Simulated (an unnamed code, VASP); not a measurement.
**Two plane-wave programs on Mn**

```
CELL_PARAMETERS angstrom
2.74534 0.00000 0.00000
0.00000 2.74534 0.00000
0.00000 0.00000 2.74534
ATOMIC_POSITIONS crystal
Mn 0.00000 0.00000 0.00000
Mn 0.50000 0.50000 0.50000
```

Alike in both runs: task single point; functional PBE; k mesh 13 × 13 × 13; occupations fermi-dirac, width 0.05 eV; collinear spin.

|  | VASP | unnamed code |
| --- | --- | --- |
| version | VASP 6.6.1 | unnamed code |
| potentials or method | VASP PAW PBE potentials, release 64 (Mn_pv) | plane waves (420 eV) with PAW, scalar-relativistic |
| plane-wave cutoff (eV) | 520 | 420 |
| valence electrons in the cell | 26 | 30 |

VASP gave:

- pressure (GPa): 14.9
- net moment per atom (μB): 0.64
- size of the moment on the site where the two differ most (μB): 0.64

Estimate the unnamed code's values.

pressure (GPa): 14.8; net moment per atom (μB): 0.62; size of the moment on the site where the two differ most (μB): 0.61.

Site moments also hang on the region over which each program counts them. With one functional, cell and mesh, what is left measures potentials, basis and numerics. VASP's potentials hold 26 valence electrons a cell and the unnamed code's 30, so a difference there can come from the potentials and not from the codes.

How long it took:

- unnamed code: 11 s of wall time on 1 thread of an Intel Xeon Platinum 8259CL (Skylake/Cascade Lake), started by `dft run input.yaml --threads 1 --pin off --max-ram 3584MiB --backend cpu --events-out ev --progress --plain --runs-dir out`.

Each run was timed once on a host shared with other jobs, which can slow it. A time includes anything else that the run computed. The unnamed code was a development build. These times show the scale of the cost.
